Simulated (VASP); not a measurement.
# SiC5 (P-62m) in VASP: further runs

The runs below take SiC5 through single point, relaxation of cell and atoms, with PBE.

Program: VASP 6.6.1. These are calculated values, not measurements. Logs are shortened: lines on timing, memory, paths and dates and some standing lists are left out, and cuts for length are marked.

**1. The cell of the first run**

It takes space group P-62m (No. 189, hexagonal). Conventional cell: a = 3.596 Å, b = 3.596 Å, c = 8.195 Å, α = 90.00°, β = 90.00°, γ = 120.00°. Within 2.7 Å of Si (site symmetry -62m) lie 6 C at 2.08 Å. C (site symmetry -6) has 3 C at 2.08 Å and 3 Si at 2.08 Å within 2.7 Å. Within 1.9 Å of C (site symmetry m2m) lie 2 C at 1.40 Å.

The cell was generated, and may not be a known phase.

**2. Single point, PBE**

File INCAR:

```
  PREC = Accurate
  ENCUT = 1300
  EDIFF = 1E-6
  ISMEAR = 0
  SIGMA = 0.1
  LREAL = F
  LASPH = T
  NELM = 120
  ALGO = Normal
  ISIF = 2
  LWAVE = F
  LCHARG = F
  GGA = PE
  NBANDS = 21
  GGA_COMPAT = F
```

File KPOINTS:

```
regular mesh
0
Gamma
  12 12 6
```

File POSCAR:

```
SiC5
1.0
    3.5961499694      0.0000000000      0.0000000000
   -1.7980749847      3.1143572293      0.0000000000
    0.0000000000      0.0000000000      8.1945748510
Si C
1 5
Direct
    0.0000000000      0.0000000000      0.5000000000
    0.3333333333      0.6666666667      0.5000000000
    0.0000000000      0.7747883877      0.0000000000
    0.7747883877      0.0000000000      0.0000000000
    0.2252116123      0.2252116123      0.0000000000
    0.6666666667      0.3333333333      0.5000000000
```

Potentials or basis: VASP PAW PBE potentials, release 64 (Si, C_h).

The run is started by

```console
> cat potpaw_PBE.64/Si/POTCAR potpaw_PBE.64/C_h/POTCAR > POTCAR
> mpirun -np 1 vasp_std > vasp.out
```

OUTCAR:

```text
PREC = Accurate
   ENCUT = 1300
   EDIFF = 1E-6
   ISMEAR = 0
   LREAL = F
   LASPH = T
   NELM = 120
   ISIF = 2
   GGA = PE

 ion  position               nearest neighbor table
   1  0.000  0.000  0.500-   2 2.08   6 2.08   2 2.08   6 2.08   6 2.08   2 2.08
   2  0.333  0.667  0.500-   1 2.08   1 2.08   1 2.08
   3  0.000  0.775  0.000-   5 1.40   4 1.40
   4  0.775  0.000  0.000-   3 1.40   5 1.40
   5  0.225  0.225  0.000-   3 1.40   4 1.40
   6  0.667  0.333  0.500-   1 2.08   1 2.08   1 2.08

  LATTYP: Found a hexagonal cell.
 ALAT       =     3.5961499694
 C/A-ratio  =     2.2787077627

  Lattice vectors:

 A1 = (   3.5961499694,   0.0000000000,   0.0000000000)
 A2 = (  -1.7980749847,   3.1143572293,   0.0000000000)
 A3 = (   0.0000000000,   0.0000000000,   8.1945748510)

Analysis of symmetry for initial positions (statically):
=====================================================================
 Subroutine PRICEL returns:
 Original cell was already a primitive cell.

 Routine SETGRP: Setting up the symmetry group for a
 hexagonal supercell.

 Subroutine GETGRP returns: Found 12 space group operations
 (whereof 12 operations were pure point group operations)
 out of a pool of 24 trial point group operations.

The static configuration has the point symmetry D_3h.

Analysis of symmetry for dynamics (positions and initial velocities):
=====================================================================
 Subroutine PRICEL returns:
 Original cell was already a primitive cell.

 Routine SETGRP: Setting up the symmetry group for a
 hexagonal supercell.

 Subroutine GETGRP returns: Found 12 space group operations
 (whereof 12 operations were pure point group operations)
 out of a pool of 24 trial point group operations.

The dynamic configuration has the point symmetry D_3h.

 Subroutine INISYM returns: Found 12 space group operations
 (whereof 12 operations are pure point group operations),
 and found     1 'primitive' translations

----------------------------------------------------------------------------------------

                                     Primitive cell

  volume of cell :      91.7767

  direct lattice vectors                    reciprocal lattice vectors
     3.596149969  0.000000000  0.000000000     0.278075166  0.160546772  0.000000000
    -1.798074985  3.114357229  0.000000000     0.000000000  0.321093544  0.000000000
     0.000000000  0.000000000  8.194574851     0.000000000  0.000000000  0.122031956

  length of vectors
     3.596149969  3.596149969  8.194574851     0.321093544  0.321093544  0.122031956

  position of ions in fractional coordinates (direct lattice)
     0.000000000  0.000000000  0.500000000
     0.333333333  0.666666667  0.500000000
     0.000000000  0.774788388  0.000000000
     0.774788388  0.000000000  0.000000000
     0.225211612  0.225211612  0.000000000
     0.666666667  0.333333333  0.500000000

  ion indices of the primitive-cell ions
   primitive index   ion index
                 1           1
                 2           2
                 3           3
                 4           4
                 5           5
                 6           6

----------------------------------------------------------------------------------------

 KPOINTS: regular mesh

Automatic generation of k-mesh.
 Grid dimensions read from file:
 generate k-points for:   12   12    6

 Generating k-lattice:

  Cartesian coordinates                     Fractional coordinates (reciprocal lattice)
     0.023172931  0.013378898  0.000000000     0.083333333  0.000000000  0.000000000
     0.000000000  0.026757795  0.000000000     0.000000000  0.083333333  0.000000000
     0.000000000  0.000000000  0.020338659     0.000000000  0.000000000  0.166666667

  Length of vectors
     0.026757795  0.026757795  0.020338659

  Shift w.r.t. Gamma in fractional coordinates (k-lattice)
     0.000000000  0.000000000  0.000000000

 Subroutine IBZKPT returns following result:
 ===========================================

 Found     76 irreducible k-points:

 Following reciprocal coordinates:
            Coordinates               Weight
  0.000000  0.000000  0.000000      1.000000
  0.083333  0.000000  0.000000      6.000000
  0.166667 -0.000000  0.000000      6.000000
  0.250000  0.000000  0.000000      6.000000
  0.333333  0.000000  0.000000      6.000000
  0.416667 -0.000000  0.000000      6.000000
[... 16 lines left out ...]
  0.250000  0.000000  0.166667     12.000000
  0.333333  0.000000  0.166667     12.000000
 [... further k-points ...]
   k-points           NKPTS =     76   k-points in BZ     NKDIM =     76   number of bands    NBANDS=     21
   number of dos      NEDOS =    301   number of ions     NIONS =      6
   total plane-waves  NPLWV = 169344
   dimension x,y,z NGX =    42 NGY =   42 NGZ =   96
   dimension x,y,z NGXF=    84 NGYF=   84 NGZF=  192
   ions per type =               1   5
   NGX,Y,Z   is equivalent  to a cutoff of  19.42, 19.42, 19.48 a.u.
   NGXF,Y,Z  is equivalent  to a cutoff of  38.83, 38.83, 38.95 a.u.
 SYSTEM =  unknown system
   PREC   = accura    normal or accurate (medium, high low for compatibility)
   ISTART =      0    job   : 0-new  1-cont  2-samecut
   ICHARG =      2    charge: 1-file 2-atom 10-const
   ISPIN  =      1    spin polarized calculation?
   LNONCOLLINEAR =      F non collinear calculations
   LSORBIT =      F    spin-orbit coupling
   LASPH  =      T    aspherical Exc in radial PAW
   ENCUT  = 1300.0 eV  95.55 Ry    9.77 a.u.  10.57 10.57 24.09*2*pi/ulx,y,z
   NELM   =    120;   NELMIN=  2; NELMDL= -5     # of ELM steps
   EDIFF  = 0.1E-05   stopping-criterion for ELM
   LREAL  =      F    real-space projection
   EDIFFG = 0.1E-04   stopping-criterion for IOM
   NSW    =      0    number of steps for IOM
   IBRION =     -1    ionic relax: 0-MD 1-quasi-New 2-CG
   NFREE  =      0    steps in history (QN), initial steepest desc. (CG)
   ISIF   =      2    stress and relaxation
   ISYM   =      2    0-nonsym 1-usesym 2-fastsym
   POTIM  = 0.5000    time-step for ionic-motion
   TEBEG  =    0.0;   TEEND  =   0.0 temperature during run
   PSTRESS=    0.0 pullay stress
   NELECT =      24.0000    total number of electrons
   NUPDOWN=      -1.0000    fix difference up-down
   EMIN   =  10.00;   EMAX   =-10.00  energy-range for DOS
   EFERMI =   0.00;   METHOD = LEGACY
   ISMEAR =     0;   SIGMA  =   0.10  broadening in eV -4-tet -1-fermi 0-gaus
   EFERMI_NEDOS =   21; number of points for ismear=-14 and -15
   IALGO  =     38    algorithm
   IMIX   =      4    mixing-type and parameters
     AMIX     =   0.40;   BMIX     =  1.00
     AMIX_MAG =   1.60;   BMIX_MAG =  1.00
  volume/ion in A,a.u.               =      15.30       103.22
  Fermi-wavevector in a.u.,A,eV,Ry     =   1.046890  1.978335 14.911694  1.095979
  Thomas-Fermi vector in A             =   2.181747
   LORBIT       =      0    0 simple, 1 ext, 2 COOP (PROOUT), +10 PAW based schemes
   GGA     = PE    functional components
   LHFCALC =     F    Hartree Fock is set to
   AEXX    =    0.0000 exact exchange contribution
   IVDW    =     0    specifies the selected vdW correction
   LEPSILON=     F    determine dielectric tensor
   LRPA    =     F    only Hartree local field effects (RPA)
 non-spin polarized calculation
 Gauss-broadening in eV      SIGMA  =   0.10
  energy-cutoff  :     1300.00
  volume of cell :       91.78
 maximum number of plane-waves:      9852
   NGX = 21   NGY = 21   NGZ = 49

 number of electron      24.0000000 magnetization

 Free energy of the ion-electron system (eV)
  ---------------------------------------------------
  ext. energy  EPLUGINS =         0.00000000
  ---------------------------------------------------
  free energy    TOTEN  =       -33.67443382 eV

  energy without entropy =      -33.65712398  energy(sigma->0) =      -33.66577890

 E-fermi :   2.4197     XC(G=0):  -8.4629

 val. band max:        2.4182301316   @ k =   0.3333   0.0833   0.1667
 cond. band min:       2.4228408178   @ k =   0.3333   0.0833   0.3333
 fundamental gap:      0.0046106862
 Fermi energy:         2.4197152778

 k-point     1 :       0.0000    0.0000    0.0000
  band No.  band energies     occupation
      1     -16.6623      2.00000
      2     -13.2125      2.00000
      3      -4.0184      2.00000
      4      -3.6208      2.00000
      5      -3.4304      2.00000
      6      -3.4304      2.00000
[... 13 lines left out ...]
     20       7.6477      0.00000
     21       7.9083      0.00000

 k-point     2 :       0.0833    0.0000    0.0000
  band No.  band energies     occupation
      1     -16.6395      2.00000
      2     -13.1235      2.00000
      3      -4.6793      2.00000
      4      -3.5587      2.00000
      5      -3.5139      2.00000
      6      -3.3004      2.00000
[... 13 lines left out ...]
     20       7.4493      0.00000
     21       8.2598      0.00000

 k-point     3 :       0.1667   -0.0000    0.0000
  band No.  band energies     occupation
      1     -16.5758      2.00000
      2     -12.8574      2.00000
      3      -5.4893      2.00000
      4      -4.7807      2.00000
      5      -3.7256      2.00000
      6      -3.3812      2.00000
[... 13 lines left out ...]
     20       7.6460      0.00000
     21       9.1792      0.00000
[... 457 lines left out ...]
 k-point    23 :       0.2500    0.0000    0.1667
  band No.  band energies     occupation
      1     -16.4858      2.00000
      2     -12.4175      2.00000
      3      -6.2333      2.00000
      4      -6.1889      2.00000
      5      -3.9845      2.00000
      6      -3.5346      2.00000
[... 13 lines left out ...]
     20       8.6102      0.00000
     21      10.4044      0.00000

 k-point    24 :       0.3333    0.0000    0.1667
  band No.  band energies     occupation
      1     -16.3919      2.00000
      2     -11.8114      2.00000
      3      -7.5860      2.00000
      4      -6.7349      2.00000
      5      -4.2180      2.00000
      6      -3.9596      2.00000
[... 13 lines left out ...]
     20       9.4700      0.00000
     21      11.5623      0.00000

 [... further k-points ...]

------------------------ aborting loop because EDIFF is reached ----------------------------------------

  FORCE on cell =-STRESS in cart. coord.  units (eV):
  Direction    XX          YY          ZZ          XY          YZ          ZX
  --------------------------------------------------------------------------------------
  -------------------------------------------------------------------------------------
  Total       -0.0226939     -0.0226939     -0.0029164     -0.0000000      0.0000000      0.0000000
  in kB       -0.3961742     -0.3961742     -0.0509127     -0.0000000      0.0000000      0.0000000
  external PRESSURE =      -0.2810870 kB  Pullay stress =       0.0000000 kB

 VOLUME and BASIS-vectors are now :
 -----------------------------------------------------------------------------
  energy-cutoff  :     1300.00
  volume of cell :       91.78
      direct lattice vectors                 reciprocal lattice vectors
     3.596149969  0.000000000  0.000000000     0.278075166  0.160546772  0.000000000
    -1.798074985  3.114357229  0.000000000     0.000000000  0.321093544  0.000000000
     0.000000000  0.000000000  8.194574851     0.000000000  0.000000000  0.122031956

 POSITION                                       TOTAL-FORCE (eV/Angst)
 -----------------------------------------------------------------------------------
      0.00000      0.00000      4.09729         0.000000      0.000000     -0.000000
     -0.00000      2.07624      4.09729         0.000000      0.000000     -0.000000
     -1.39313      2.41297      0.00000         0.003541     -0.006132     -0.000000
      2.78626      0.00000      0.00000        -0.007081      0.000000     -0.000000
      0.40495      0.70139      0.00000         0.003541      0.006132      0.000000
      1.79807      1.03812      4.09729         0.000000      0.000000     -0.000000
 -----------------------------------------------------------------------------------
    total drift:                                0.000000      0.000000     -0.000000

  FREE ENERGIE OF THE ION-ELECTRON SYSTEM (eV)
  ---------------------------------------------------
  free  energy   TOTEN  =       -33.6744338183 eV

  energy  without entropy=      -33.6571239790  energy(sigma->0) =      -33.66577890
```

It took 10 min on 1 thread of Intel Xeon Platinum 8259CL at 2.50GHz (Skylake/Cascade Lake), shared host; peak memory 0.71 GiB.

Results:

| Item | Value |
| --- | --- |
| Free energy | -33.6744 eV |
| Pressure | 0.0 GPa |
| Largest force | 0.007 eV/Å |
| Band gap on the k mesh | zero (bands 12 and 13 overlap by 1.45 eV) |

Forces in eV/Å, atoms in the order of the input:
```
Si   0.000  0.000  0.000
C    0.000  0.000  0.000
C    0.004 -0.006  0.000
C   -0.007  0.000  0.000
C    0.004  0.006  0.000
C    0.000  0.000  0.000
```

Levels at points of the mesh, in eV from the Fermi level:
| k point | band 9 | band 10 | band 11 | band 12 | band 13 | band 14 | band 15 | band 16 |
| --- | --- | --- | --- | --- | --- | --- | --- | --- |
| (0.00, 0.00, 0.00) | -4.38 | -4.27 | -2.33 | -2.33 | -0.85 | -0.85 | 0.63 | 2.78 |
| (0.50, 0.00, 0.00) | -3.92 | -2.18 | -1.22 | 0.40 | 0.89 | 1.38 | 2.88 | 3.49 |
| (0.00, 0.00, 0.50) | -4.38 | -4.27 | -2.33 | -2.33 | -0.85 | -0.85 | 0.71 | 2.77 |
| (0.50, 0.00, 0.50) | -3.93 | -2.14 | -1.27 | 0.41 | 0.90 | 1.26 | 2.85 | 3.49 |

(Part 1 of 2 ends here.)

The gap in the log of VASP goes by the Fermi energy; the results here count the filled bands.